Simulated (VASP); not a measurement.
A run of VASP 6.6.1:

INCAR

```
SYSTEM = Ge2Sb2O
PREC     = Accurate       ! precision mode
ENCUT    = 520            ! plane-wave cutoff, eV
EDIFF    = 1E-7           ! SCF threshold, eV
ISMEAR   = 0              ! smearing method
SIGMA    = 0.1            ! smearing width, eV
LREAL    = .False.        ! projectors in reciprocal space
LASPH    = .True.         ! aspherical terms in the spheres
NELM     = 80             ! most SCF steps
ALGO     = Normal         ! electronic algorithm
ISIF     = 2              ! what is computed and relaxed
LWAVE    = .False.        ! write WAVECAR
LCHARG   = .False.        ! write CHGCAR
GGA      = PE             ! functional
NBANDS   = 30             ! bands
```

The input KPOINTS:

```
regular mesh
0
Gamma
  12 12 8
  0 0 0
```

The input POSCAR:

```
Ge2Sb2O
1.0
    4.8250212196      0.0000000000      0.0000000000
   -2.4125106098      4.1785909500      0.0000000000
    0.0000000000      0.0000000000      5.7680202584
Ge Sb O
2 2 1
Direct
    0.3333333333      0.6666666667      0.0000000000
    0.6666666667      0.3333333333      0.0000000000
    0.3333333333      0.6666666667      0.5000000000
    0.6666666667      0.3333333333      0.5000000000
    0.0000000000      0.0000000000      0.0000000000
```

Potentials or basis: VASP PAW PBE potentials, release 64 (Ge_d, Sb, O).

Command:

```console
$ cat potpaw_PBE.64/Ge_d/POTCAR potpaw_PBE.64/Sb/POTCAR potpaw_PBE.64/O/POTCAR > POTCAR
$ mpirun -np 1 vasp_std > vasp.out
```

Hardware: 1 thread of Intel Xeon 8481C (shared host).

Task: How long does it take, and how much memory?

Result: It took 7.5 min on 1 thread of Intel Xeon 8481C (shared host), peak memory 0.45 GiB. Counts: scf iterations 19, k points 95.
